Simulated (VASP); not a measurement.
Write the native input for VASP 6.6.1 that does the following.

- Task: single point
- Functional: PBE
- Potentials or basis: VASP PAW PBE potentials, release 64 (Zn)
- Cutoff: 520 eV
- k mesh: 11 × 11 × 11
- Occupations: fermi-dirac, width 0.05 eV
- Spin: no spin polarisation
- Dipole correction: no
- Further INCAR settings: ALGO = Normal; EDIFF = 1e-06; NBANDS = 19

The structure of Zn lies in POSCAR:

```
Zn
1.0
    0.0000000000      2.8595864212      2.8595864212
    2.8595864212      0.0000000000      2.8595864212
    2.8595864212      2.8595864212      0.0000000000
Zn
2
Direct
    0.0000000000      0.0000000000      0.0000000000
    0.2500000000      0.2500000000      0.2500000000
```

This cell differs from its parent crystal: volume scaled by 0.95.

The input as run:

INCAR

```
  PREC = Accurate
  ENCUT = 520
  EDIFF = 1E-6
  ISMEAR = -1
  SIGMA = 0.05
  LREAL = F
  LASPH = T
  NELM = 80
  ALGO = Normal
  ISIF = 2
  LWAVE = F
  LCHARG = F
  GGA = PE
  NBANDS = 19
```

KPOINTS

```
Automatic mesh
0
Gamma
  11 11 11
```

Potentials or basis: VASP PAW PBE potentials, release 64 (Zn).

Command:

```console
$ cat potpaw_PBE.64/Zn/POTCAR > POTCAR
$ mpirun -np 1 vasp_std > vasp.out
```

It gave:

- Pressure: 1.7 GPa
- Band gap on the k mesh: zero (band 12 reaches 5.92 eV, above the bottom of band 13 at -0.24 eV)

It took 39 s on 1 thread of Intel(R) Xeon(R) Platinum 8488C (Sapphire Rapids) (shared host), peak memory 0.18 GiB.
